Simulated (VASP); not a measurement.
A run of VASP 6.6.1 is set up as follows.

File INCAR:

```
SYSTEM = PrHRh3
PREC = Accurate
ENCUT = 500
EDIFF = 1E-6
ISMEAR = 0
SIGMA = 0.1
LREAL = .FALSE.
LASPH = .TRUE.
NELM = 200
ALGO = Normal
ISIF = 2
LWAVE = .FALSE.
LCHARG = .FALSE.
GGA = PE
NBANDS = 36
GGA_COMPAT = .FALSE.
LMAXMIX = 6
```

File KPOINTS:

```
Automatic mesh
0
G
  6 6 6
  0 0 0
```

POSCAR

```
PrHRh3
1.0
    2.8944322374      1.6711012314      2.3634909096
   -2.8944322374      1.6711012314      2.3634909096
    0.0000000000     -3.3422024628      2.3634909096
Pr H Rh
1 1 3
Direct
    1.0107777174      1.0107777174      1.0107777174
    0.5110120009      0.5110120009      0.5110120009
    0.5106327075      0.0106106866      0.5106327075
    0.5106327075      0.5106327075      0.0106106866
    0.0106106866      0.5106327075      0.5106327075
```

Potentials or basis: VASP PAW PBE potentials, release 64 (Pr_3, H, Rh_pv), 4f in core.

The run is started by

```sh
$ cat potpaw_PBE.64/Pr_3/POTCAR potpaw_PBE.64/H/POTCAR potpaw_PBE.64/Rh_pv/POTCAR > POTCAR
$ mpirun -np 1 vasp_std > vasp.out
```

Task: What does it give for the largest force?

Result: 0.010 eV/Å.

Task: Predict the pressure.

Result: 9.2 GPa.

Task: What does it give for the band gap on the k mesh?

Result: Zero (an odd number of electrons rules out a gap without spin polarisation).

Forces in eV/Å, atoms in the order of the input:
```
Pr   0.000  0.000 -0.010
H    0.000  0.000  0.000
Rh   0.001  0.000  0.003
Rh   0.000  0.001  0.003
Rh  -0.001  0.000  0.003
```

Caveat: the cell stands under pressure; spin-orbit coupling is left out, which moves the levels of the heavy elements; the 4f electrons are frozen in the core, so they carry no moment and show no levels. Spin polarisation is off, so any magnetic state and its effect on volume and gap are missing.

Cost: the PBE single point behind this (5 atoms in its input) took 53 s of wall time on one MPI rank of Intel Xeon Platinum 8488C (Sapphire Rapids). The host was shared with other jobs, which can slow a run.
